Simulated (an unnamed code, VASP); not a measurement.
**Two plane-wave programs on Zr4O**

Contents of INCAR:

```
SYSTEM = Zr4O
PREC     = Accurate       ! precision mode
ENCUT    = 1340           ! plane-wave cutoff, eV
EDIFF    = 1E-7           ! SCF threshold, eV
ISMEAR   = 0              ! smearing method
SIGMA    = 0.1            ! smearing width, eV
LREAL    = .FALSE.        ! projectors in reciprocal space
LASPH    = .TRUE.         ! aspherical terms in the spheres
NELM     = 120            ! most SCF steps
ALGO     = Normal         ! electronic algorithm
ISIF     = 3              ! what is computed and relaxed
LWAVE    = .FALSE.        ! write WAVECAR
LCHARG   = .FALSE.        ! write CHGCAR
GGA      = PE             ! functional
IBRION   = 2              ! ionic algorithm
NSW      = 90             ! ionic steps
EDIFFG   = -0.04          ! ionic threshold
GGA_COMPAT= .FALSE.      
NELMIN   = 4
```

Contents of KPOINTS:

```
regular mesh
0
G
  4 4 4
  0 0 0
```

POSCAR

```
Zr4O
1.0
    4.1528122100      0.0000000000      0.0000000000
    0.0000000000      4.1528122100      0.0000000000
    0.0000000000      0.0000000000      4.1528122100
Zr O
4 1
Direct
    0.5000000000      0.5000000000      0.5000000000
    0.0000000000      0.5000000000      0.5000000000
    0.5000000000      0.0000000000      0.5000000000
    0.5000000000      0.5000000000      0.0000000000
    0.0000000000      0.0000000000      0.0000000000
```

Input for the unnamed code:

```yaml
crystal:
  lattice:
    - [4.15281221, 0.0, 0.0]
    - [0.0, 4.15281221, 0.0]
    - [0.0, 0.0, 4.15281221]
  atoms:
    - { symbol: Zr, position: [0.5, 0.5, 0.5] }
    - { symbol: Zr, position: [0.0, 0.5, 0.5] }
    - { symbol: Zr, position: [0.5, 0.0, 0.5] }
    - { symbol: Zr, position: [0.5, 0.5, 0.0] }
    - { symbol: O, position: [0.0, 0.0, 0.0] }
basis:
  ecutwfc: 420
kpoints:
  mp_grid: { grid: [4, 4, 4] }
hamiltonian:
  xc: pbe
scf:
  occupations: { method: gaussian, width: 0.1 }
  lower_state_search: "off"
output:
  forces: true
  stress: true
  eigenvalues: true
relax:
  adjacent_minimum: "off"
  f_tol: 0.04
  max_steps: 70
  cell: { stress_tol: 0.4 }
```

Change from the starting cell: species swapped into the Mn4N type (Pm-3m, No. 221).

Alike in both runs: task relaxation of cell and atoms; functional PBE; k mesh 4 × 4 × 4; occupations gaussian, width 0.1 eV; no spin polarisation.

|  | VASP | unnamed code |
| --- | --- | --- |
| version | VASP 6.6.1 | unnamed code |
| potentials or method | VASP PAW PBE potentials, release 64 (Zr_sv, O_h) | scalar-relativistic, plane waves, PAW |
| plane-wave cutoff (eV) | 1340 | 420 |
| valence electrons in the cell | 54 | 54 |

```csv
,VASP,unnamed code,unnamed code less VASP
"gap on the k mesh at the Fermi level, each at its own relaxed structure (eV)",none,none,-
relaxed volume (Å³/atom),26.91,26.82,-0.085
relaxed length of the cell vector where the two differ most in proportion (Å),5.124,5.119,-0.0054
```

A gap of «none» marks a metal or a gap that the smearing closes.

The k mesh is coarse, so the values compare programs but aren't converged. Noted on VASP's run: the volume moved by over 15 %.

Time and hardware:

|  | unnamed code | VASP |
| --- | --- | --- |
| wall time | 26 s | not given |
| run on | 1 thread | 1 core |
| processor | Arm Neoverse V1 | AMD EPYC 7R13 (Zen 3) |
| launch command | `dft run input.yaml --threads 1 --pin off --max-ram 2048MiB --backend cpu --events-out ev --progress --plain --runs-dir out` | `mpirun -np 1 vasp_std > vasp.out` |

Each run was timed once on a host shared with other jobs, which can slow it. The unnamed code's time covers its whole relaxation, of 10 steps. The unnamed code was a development build. These times show the scale of the cost.
